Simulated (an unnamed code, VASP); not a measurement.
## One calculation of AgBr, two programs

```
CELL_PARAMETERS angstrom
0.00000 2.94377 2.88605
2.94377 0.00000 2.88605
2.94377 2.94377 0.00000
ATOMIC_POSITIONS crystal
Ag 0.50000 0.50000 0.50000
Br 0.00000 0.00000 0.00000
```

Change from the starting cell: equal xx and yy strain of +2 %, crystal datasets.

Alike in both runs: task electric field gradients; functional LDA; k mesh 7 × 7 × 7; occupations fermi-dirac, width 0.03 eV; no spin polarisation.

|  | VASP | unnamed code |
| --- | --- | --- |
| version | VASP 6.6.1 | unnamed code |
| potentials or method | VASP PAW LDA potentials, release 64 (Ag, Br), cutoff 400 eV | all-electron PAW with datasets made for the crystal, scalar-relativistic |

|  | VASP | unnamed code | unnamed code less VASP |
| --- | --- | --- | --- |
| pressure (GPa) | -6.2 | -6.1 | +0.15 |
| traceless stress, the component that is largest in VASP (GPa) | 0.06 | 0.05 | -0.008 |
| size of Vzz on the site where it differs most (V/Å²) | 10.4 | 7.7 | -2.70 |

LDA's correlation is that of Perdew and Zunger in VASP and of Perdew and Wang (1992) in the unnamed code. The unnamed code ran all-electron here, and VASP with PAW potentials.

Cost of the runs:

- unnamed code: 4.1 s of wall time on 1 thread of an Arm Neoverse V2, started by `dft run input.yaml --threads 1 --pin off --max-ram 3072MiB --backend cpu --events-out ev --progress --plain --runs-dir out`.

Each time is that of a single run on a host shared with other jobs, which can slow it. A time includes anything else that the run computed. The unnamed code was a development build.
